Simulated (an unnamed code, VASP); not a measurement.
**One calculation of InSb, two programs**

```
In Sb
1.0
     0.00820    3.27951    3.27951
     3.27951    0.00820    3.27951
     3.28771    3.28771    0.00000
In Sb
1 1
Direct
  0.00045 0.00045 0.99955
  0.24955 0.24955 0.25045
```

Change from the starting cell: shear_xy strain +0.5%.

Alike in both runs: task single point; functional PBE; k mesh 6 × 6 × 6; occupations fermi-dirac, width 0.02 eV; no spin polarisation.

```csv
,VASP,unnamed code
version,VASP 6.6.1,unnamed code
potentials or method,"VASP PAW PBE potentials, release 64 (In_d, Sb)","plane waves, PAW"
plane-wave cutoff (eV),520,420
valence electrons in the cell,18,28
```

```csv
,VASP,unnamed code,unnamed code less VASP
pressure (GPa),1.4,1.4,+0.02
"traceless stress, the component that is largest in VASP (GPa)",-0.12,-0.12,0.000
```

VASP's potentials hold 18 valence electrons a cell and the unnamed code's 28, so a difference there can come from the potentials and not from the codes.

Neither program's run includes spin-orbit coupling.

Time and hardware:

|  | VASP | unnamed code |
| --- | --- | --- |
| wall time | not given | 8.4 s |
| run on | 1 core | 2 threads |
| processor | Intel Xeon 8259CL | Arm Neoverse N1 |
| launch command | `mpirun -np 1 vasp_std > vasp.out` | `dft run input.yaml --threads 2 --pin off --max-ram 2211MiB --backend cpu --events-out ev --progress --plain --runs-dir out` |

Each time is that of a single run on a shared host, so it is rough. A time includes anything else that the run computed. The unnamed code was a development build.
